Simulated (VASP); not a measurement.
Set up this calculation in VASP 6.6.1, as the native input.

```yaml
Task: single point
Functional: PBEsol
Potentials_or_basis: VASP PAW PBE potentials, release 64 (Fe, O)
Cutoff: 520 eV
k_mesh: 11 × 11 × 11
Occupations: fermi-dirac, width 0.05 eV
Spin: collinear spin, ferromagnetic start
Starting_moments: "[3.0, 0.0] μB"
Hubbard_terms: Fe d U = 4.0 eV
Dipole_correction: no
k_mesh_for_the_DOS: 17 × 17 × 17
Occupations_for_the_DOS: tetrahedron
Further_INCAR_settings: ALGO = Normal; EDIFF = 1e-06
```

Crystal: FeO.

```
Fe O
1.0
     1.51882    0.87689    2.51958
    -1.51882    0.87689    2.51958
     0.00000   -1.75378    2.51958
Fe O
1 1
Direct
  0.00000 0.00000 0.00000
  0.50000 0.50000 0.50000
```

The input as run:

POSCAR

```
FeO
1.0
    1.5188209023      0.8768916568      2.5195772846
   -1.5188209023      0.8768916568      2.5195772846
    0.0000000000     -1.7537833136      2.5195772846
Fe O
1 1
Direct
    0.0000000000      0.0000000000      0.0000000000
    0.5000000000      0.5000000000      0.5000000000
```

INCAR.step1

```
SYSTEM = FeO
PREC = Accurate
ENCUT = 520
EDIFF = 1E-6
ISMEAR = -1
SIGMA = 0.05
LREAL = .FALSE.
LASPH = .TRUE.
NELM = 150
ALGO = Normal
ISIF = 2
LWAVE = .FALSE.
LCHARG = .TRUE.
ISPIN = 2
MAGMOM = 3 0
LMAXMIX = 4
LDAU = .TRUE.
LDAUTYPE = 2
LDAUL = 2 -1
LDAUU = 4 0
LDAUJ = 0 0
LDAUPRINT = 1
GGA = PS
NBANDS = 18
```

KPOINTS.step1

```
regular mesh
0
G
  11 11 11
  0 0 0
```

INCAR.step2

```
SYSTEM = FeO
PREC = Accurate
ENCUT = 520
EDIFF = 1E-6
ISMEAR = -5
SIGMA = 0.05
LREAL = .FALSE.
LASPH = .TRUE.
NELM = 150
ALGO = Normal
ISIF = 2
LWAVE = .FALSE.
LCHARG = .FALSE.
ISPIN = 2
MAGMOM = 3 0
LORBIT = 11
LMAXMIX = 4
LDAU = .TRUE.
LDAUTYPE = 2
LDAUL = 2 -1
LDAUU = 4 0
LDAUJ = 0 0
LDAUPRINT = 1
GGA = PS
NEDOS = 2001
ICHARG = 11
```

KPOINTS.step2

```
regular mesh
0
G
  17 17 17
  0 0 0
```

Potentials or basis: VASP PAW PBE potentials, release 64 (Fe, O).

The run is started by

```console
$ cat potpaw_PBE.64/Fe/POTCAR potpaw_PBE.64/O/POTCAR > POTCAR
$ cp INCAR.step1 INCAR
$ cp KPOINTS.step1 KPOINTS
$ mpirun -np 1 vasp_std > vasp.out
$ cp INCAR.step2 INCAR
$ cp KPOINTS.step2 KPOINTS
$ mpirun -np 1 vasp_std > vasp.out
```

It gave:

```
Net moment                                            : 4.00 μB per cell
Site moments                                          : Fe +3.81; O +0.21 μB
Valence electrons inside the program's atomic spheres : Fe 6.74; O 4.98
```

Caveat: a cell with one magnetic atom can't hold antiferromagnetic order, which such compounds often take.

Wall time 3 min on 1 thread of Intel(R) Xeon(R) Platinum 8259CL CPU @ 2.50GHz (Skylake/Cascade Lake) (shared host), peak memory 0.32 GiB.
